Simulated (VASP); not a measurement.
# LiNbO3 (R3c) in VASP: single point with PBE

Aim: the single point of LiNbO3 with PBE.

Program: VASP 6.6.1. These are calculated values, not measurements. Logs are shortened: lines on timing, memory, paths and dates and some standing lists are left out, and cuts for length are marked.

### 1 The cell of the first run

Symmetry: R3c, No. 161, trigonal system. Conventional cell: a = 5.190 Å, b = 5.190 Å, c = 14.016 Å, α = 90.00°, β = 90.00°, γ = 120.00°. Li (site symmetry 3) has 6 O at 2.08 to 2.27 Å within 2.8 Å. Within 2.5 Å of Nb (site symmetry 3) lie 6 O at 1.88 to 2.16 Å. Within 2.5 Å of O (site symmetry 1) lie 2 Nb at 1.88 to 2.16 Å and 2 Li at 2.08 to 2.27 Å.

### 2 Single point, PBE

The input, INCAR:

```
PREC     = Accurate       # precision mode
ENCUT    = 750            # plane-wave cutoff, eV
EDIFF    = 1E-6           # SCF threshold, eV
ISMEAR   = 0              # smearing method
SIGMA    = 0.02           # smearing width, eV
LREAL    = F              # projectors in reciprocal space
LASPH    = T              # aspherical terms in the spheres
NELM     = 120            # most SCF steps
ALGO     = Normal         # electronic algorithm
ISIF     = 2              # what is computed and relaxed
LWAVE    = F              # write WAVECAR
LCHARG   = F              # write CHGCAR
GGA      = PE             # functional
NBANDS   = 45             # bands
GGA_COMPAT= F
```

The input, KPOINTS:

```
Automatic mesh
0
Gamma
  6 6 6
```

The input, POSCAR:

```
LiNbO3
1.0
    2.5949214888      1.4981786201      4.6718441425
   -2.5949214888      1.4981786201      4.6718441425
    0.0000000000     -2.9963572401      4.6718441425
Li Nb O
2 2 6
Direct
    0.2816658409      0.2816658409      0.2816658409
    0.7816658409      0.7816658409      0.7816658409
    0.0004521076      0.0004521076      0.0004521076
    0.5004521076      0.5004521076      0.5004521076
    0.1105533842      0.3580341536      0.7211095137
    0.7211095137      0.1105533842      0.3580341536
    0.3580341536      0.7211095137      0.1105533842
    0.2211095137      0.8580341536      0.6105533842
    0.8580341536      0.6105533842      0.2211095137
    0.6105533842      0.2211095137      0.8580341536
```

Potentials or basis: VASP PAW PBE potentials, release 64 (Li_sv, Nb_sv, O).

Launch:

```console
$ cat potpaw_PBE.64/Li_sv/POTCAR potpaw_PBE.64/Nb_sv/POTCAR potpaw_PBE.64/O/POTCAR > POTCAR
$ mpirun -np 1 vasp_std > vasp.out
```

OUTCAR:

```text
PREC = Accurate
   ENCUT = 750
   EDIFF = 1E-6
   ISMEAR = 0
   LREAL = F
   LASPH = T
   NELM = 120
   ISIF = 2
   GGA = PE

 ion  position               nearest neighbor table
   1  0.282  0.282  0.282-  10 2.08   8 2.08   9 2.08   5 2.27   7 2.27   6 2.27
   2  0.782  0.782  0.782-   6 2.08   7 2.08   5 2.08   9 2.27   8 2.27  10 2.27
   3  0.000  0.000  0.000-   6 1.88   5 1.88   7 1.88   8 2.16   9 2.16  10 2.16
   4  0.500  0.500  0.500-  10 1.88   9 1.88   8 1.88   7 2.16   5 2.16   6 2.16
   5  0.111  0.358  0.721-   3 1.88   2 2.08   4 2.16   1 2.27
   6  0.721  0.111  0.358-   3 1.88   2 2.08   4 2.16   1 2.27
   7  0.358  0.721  0.111-   3 1.88   2 2.08   4 2.16   1 2.27
   8  0.221  0.858  0.611-   4 1.88   1 2.08   3 2.16   2 2.27
   9  0.858  0.611  0.221-   4 1.88   1 2.08   3 2.16   2 2.27
  10  0.611  0.221  0.858-   4 1.88   1 2.08   3 2.16   2 2.27

  LATTYP: Found a trigonal (rhomboedric) cell.
 ALAT       =     5.5501607547
 COS(alpha) =     0.5628129227

  Lattice vectors:

 A1 = (   2.5949214888,   1.4981786201,   4.6718441425)
 A2 = (  -2.5949214888,   1.4981786201,   4.6718441425)
 A3 = (   0.0000000000,  -2.9963572401,   4.6718441425)

Analysis of symmetry for initial positions (statically):
=====================================================================
 Subroutine PRICEL returns:
 Original cell was already a primitive cell.

 Routine SETGRP: Setting up the symmetry group for a
 trigonal (rhombohedral) supercell.

 Subroutine GETGRP returns: Found  6 space group operations
 (whereof  3 operations were pure point group operations)
 out of a pool of 12 trial point group operations.

The static configuration has the point symmetry C_3 .
 The point group associated with its full space group is C_3v.

Analysis of symmetry for dynamics (positions and initial velocities):
=====================================================================
 Subroutine PRICEL returns:
 Original cell was already a primitive cell.

 Routine SETGRP: Setting up the symmetry group for a
 trigonal (rhombohedral) supercell.

 Subroutine GETGRP returns: Found  6 space group operations
 (whereof  3 operations were pure point group operations)
 out of a pool of 12 trial point group operations.

The dynamic configuration has the point symmetry C_3 .
 The point group associated with its full space group is C_3v.

 Subroutine INISYM returns: Found  6 space group operations
 (whereof  3 operations are pure point group operations),
 and found     1 'primitive' translations

----------------------------------------------------------------------------------------

                                     Primitive cell

  volume of cell :     108.9751

  direct lattice vectors                    reciprocal lattice vectors
     2.594921489  1.498178620  4.671844143     0.192684057  0.111246192  0.071349412
    -2.594921489  1.498178620  4.671844143    -0.192684057  0.111246192  0.071349412
     0.000000000 -2.996357240  4.671844143     0.000000000 -0.222492384  0.071349412

  length of vectors
     5.550160755  5.550160755  5.550160755     0.233652733  0.233652733  0.233652733

  position of ions in fractional coordinates (direct lattice)
     0.281665841  0.281665841  0.281665841
     0.781665841  0.781665841  0.781665841
     0.000452108  0.000452108  0.000452108
     0.500452108  0.500452108  0.500452108
     0.110553384  0.358034154  0.721109514
     0.721109514  0.110553384  0.358034154
     0.358034154  0.721109514  0.110553384
     0.221109514  0.858034154  0.610553384
     0.858034154  0.610553384  0.221109514
     0.610553384  0.221109514  0.858034154

  ion indices of the primitive-cell ions
   primitive index   ion index
                 1           1
                 2           2
                 3           3
                 4           4
                 5           5
                 6           6
                 7           7
                 8           8
                 9           9
                10          10

----------------------------------------------------------------------------------------

 KPOINTS: Automatic mesh

Automatic generation of k-mesh.
 Grid dimensions read from file:
 generate k-points for:    6    6    6

 Generating k-lattice:

  Cartesian coordinates                     Fractional coordinates (reciprocal lattice)
     0.032114009  0.018541032  0.011891569     0.166666667  0.000000000  0.000000000
    -0.032114009  0.018541032  0.011891569     0.000000000  0.166666667  0.000000000
     0.000000000 -0.037082064  0.011891569     0.000000000  0.000000000  0.166666667

  Length of vectors
     0.038942122  0.038942122  0.038942122

  Shift w.r.t. Gamma in fractional coordinates (k-lattice)
     0.000000000  0.000000000  0.000000000

 Subroutine IBZKPT returns following result:
 ===========================================

 Found     32 irreducible k-points:

 Following reciprocal coordinates:
            Coordinates               Weight
  0.000000  0.000000  0.000000      1.000000
  0.166667 -0.000000  0.000000      6.000000
  0.333333  0.000000  0.000000      6.000000
  0.500000 -0.000000 -0.000000      3.000000
  0.166667  0.166667  0.000000      6.000000
  0.333333  0.166667  0.000000     12.000000
[... 16 lines left out ...]
  0.500000  0.500000  0.166667      6.000000
 -0.333333  0.500000  0.166667     12.000000
 [... further k-points ...]
   k-points           NKPTS =     32   k-points in BZ     NKDIM =     32   number of bands    NBANDS=     45
   number of dos      NEDOS =    301   number of ions     NIONS =     10
   total plane-waves  NPLWV = 125000
   dimension x,y,z NGX =    50 NGY =   50 NGZ =   50
   dimension x,y,z NGXF=   100 NGYF=  100 NGZF=  100
   ions per type =               2   2   6
   NGX,Y,Z   is equivalent  to a cutoff of  14.98, 14.98, 14.98 a.u.
   NGXF,Y,Z  is equivalent  to a cutoff of  29.95, 29.95, 29.95 a.u.
 SYSTEM =  unknown system
   PREC   = accura    normal or accurate (medium, high low for compatibility)
   ISTART =      0    job   : 0-new  1-cont  2-samecut
   ICHARG =      2    charge: 1-file 2-atom 10-const
   ISPIN  =      1    spin polarized calculation?
   LNONCOLLINEAR =      F non collinear calculations
   LSORBIT =      F    spin-orbit coupling
   LASPH  =      T    aspherical Exc in radial PAW
   ENCUT  =  750.0 eV  55.12 Ry    7.42 a.u.  12.39 12.39 12.39*2*pi/ulx,y,z
   NELM   =    120;   NELMIN=  2; NELMDL= -5     # of ELM steps
   EDIFF  = 0.1E-05   stopping-criterion for ELM
   LREAL  =      F    real-space projection
   EDIFFG = 0.1E-04   stopping-criterion for IOM
   NSW    =      0    number of steps for IOM
   IBRION =     -1    ionic relax: 0-MD 1-quasi-New 2-CG
   NFREE  =      0    steps in history (QN), initial steepest desc. (CG)
   ISIF   =      2    stress and relaxation
   ISYM   =      2    0-nonsym 1-usesym 2-fastsym
   POTIM  = 0.5000    time-step for ionic-motion
   TEBEG  =    0.0;   TEEND  =   0.0 temperature during run
   PSTRESS=    0.0 pullay stress
   NELECT =      68.0000    total number of electrons
   NUPDOWN=      -1.0000    fix difference up-down
   EMIN   =  10.00;   EMAX   =-10.00  energy-range for DOS
   EFERMI =   0.00;   METHOD = LEGACY
   ISMEAR =     0;   SIGMA  =   0.02  broadening in eV -4-tet -1-fermi 0-gaus
   EFERMI_NEDOS =   21; number of points for ismear=-14 and -15
   IALGO  =     38    algorithm
   IMIX   =      4    mixing-type and parameters
     AMIX     =   0.40;   BMIX     =  1.00
     AMIX_MAG =   1.60;   BMIX_MAG =  1.00
  volume/ion in A,a.u.               =      10.90        73.54
  Fermi-wavevector in a.u.,A,eV,Ry     =   1.398949  2.643631 26.627409  1.957059
  Thomas-Fermi vector in A             =   2.522057
   LORBIT       =      0    0 simple, 1 ext, 2 COOP (PROOUT), +10 PAW based schemes
   GGA     = PE    functional components
   LHFCALC =     F    Hartree Fock is set to
   AEXX    =    0.0000 exact exchange contribution
   IVDW    =     0    specifies the selected vdW correction
   LEPSILON=     F    determine dielectric tensor
   LRPA    =     F    only Hartree local field effects (RPA)
 non-spin polarized calculation
 Gauss-broadening in eV      SIGMA  =   0.02
  energy-cutoff  :      750.00
  volume of cell :      108.98
 maximum number of plane-waves:      5114
 NGX is ok and might be reduce to    50

 number of electron      67.9999999 magnetization

 Free energy of the ion-electron system (eV)
  ---------------------------------------------------
  ext. energy  EPLUGINS =         0.00000000
  ---------------------------------------------------
  free energy    TOTEN  =       -80.07776413 eV

  energy without entropy =      -80.07776413  energy(sigma->0) =      -80.07776413

 E-fermi :   3.4039     XC(G=0): -10.6670

 val. band max:        3.3163812141   @ k =   0.1667   0.1667   0.1667
 cond. band min:       6.8753191225   @ k =   0.5000   0.3333  -0.0000
 fundamental gap:      3.5589379084
 Fermi energy:         3.4039127367

 k-point     1 :       0.0000    0.0000    0.0000
  band No.  band energies     occupation
      1     -50.9185      2.00000
      2     -50.9053      2.00000
      3     -39.3376      2.00000
      4     -39.3353      2.00000
      5     -27.1911      2.00000
      6     -27.1911      2.00000
[... 37 lines left out ...]
     44      13.0297      0.00000
     45      13.0334      0.00000

 k-point     2 :       0.1667   -0.0000    0.0000
  band No.  band energies     occupation
      1     -50.9176      2.00000
      2     -50.9061      2.00000
      3     -39.3374      2.00000
      4     -39.3355      2.00000
      5     -27.1832      2.00000
      6     -27.1821      2.00000
[... 1048 lines left out ...]
 k-point    24 :      -0.3333    0.5000    0.1667
  band No.  band energies     occupation
      1     -50.9130      2.00000
      2     -50.9107      2.00000
      3     -39.3367      2.00000
      4     -39.3363      2.00000
      5     -27.1922      2.00000
      6     -27.1907      2.00000
[... 37 lines left out ...]
     44      12.6494      0.00000
     45      13.6038      0.00000

 [... further k-points ...]

------------------------ aborting loop because EDIFF is reached ----------------------------------------

  FORCE on cell =-STRESS in cart. coord.  units (eV):
  Direction    XX          YY          ZZ          XY          YZ          ZX
  --------------------------------------------------------------------------------------
  -------------------------------------------------------------------------------------
  Total       -0.3309400     -0.3309400     -0.3152107      0.0000000     -0.0000000      0.0000000
  in kB       -4.8655549     -4.8655549     -4.6342997      0.0000000     -0.0000000      0.0000000
  external PRESSURE =      -4.7884698 kB  Pullay stress =       0.0000000 kB

 VOLUME and BASIS-vectors are now :
 -----------------------------------------------------------------------------
  energy-cutoff  :      750.00
  volume of cell :      108.98
      direct lattice vectors                 reciprocal lattice vectors
     2.594921489  1.498178620  4.671844143     0.192684057  0.111246192  0.071349412
    -2.594921489  1.498178620  4.671844143    -0.192684057  0.111246192  0.071349412
     0.000000000 -2.996357240  4.671844143     0.000000000 -0.222492384  0.071349412

 POSITION                                       TOTAL-FORCE (eV/Angst)
 -----------------------------------------------------------------------------------
      0.00000      0.00000      3.94770         0.000000     -0.000000     -0.000198
      0.00000      0.00000     10.95546         0.000000     -0.000000     -0.000198
      0.00000      0.00000      0.00634         0.000000     -0.000000     -0.023967
      0.00000      0.00000      7.01410         0.000000     -0.000000     -0.023967
     -0.64219     -1.45867      5.55808         0.008903     -0.001775      0.008055
      1.58435      0.17318      5.55808        -0.002914      0.008598      0.008055
     -0.94215      1.28549      5.55808        -0.005989     -0.006822      0.008055
     -1.65277     -0.21269      7.89400         0.005989     -0.006822      0.008055
      0.64219      1.53768      7.89400        -0.008903     -0.001775      0.008055
      1.01058     -1.32500      7.89400         0.002914      0.008598      0.008055
 -----------------------------------------------------------------------------------
    total drift:                               -0.000000     -0.000000     -0.000035

  FREE ENERGIE OF THE ION-ELECTRON SYSTEM (eV)
  ---------------------------------------------------
  free  energy   TOTEN  =       -80.0777641321 eV

  energy  without entropy=      -80.0777641321  energy(sigma->0) =      -80.07776413
```

Wall time 6.2 min (1 thread of Oxide Virtual Turin-like, shared host); peak memory 0.44 GiB.

What came out:

```yaml
Free_energy: -80.0778 eV
Pressure: -0.5 GPa
Largest_force: 0.024 eV/Å
Band_gap_on_the_k_mesh: 3.56 eV (least direct gap 3.58 eV)
```

Forces on the atoms (eV/Å):
```
Li   0.000  0.000  0.000
Li   0.000  0.000  0.000
Nb   0.000  0.000 -0.024
Nb   0.000  0.000 -0.024
O    0.009 -0.002  0.008
O   -0.003  0.009  0.008
O   -0.006 -0.007  0.008
O    0.006 -0.007  0.008
O   -0.009 -0.002  0.008
O    0.003  0.009  0.008
```

A k mesh can miss the band edges. PBE gaps usually lie below the measured ones, often by a third to a half.
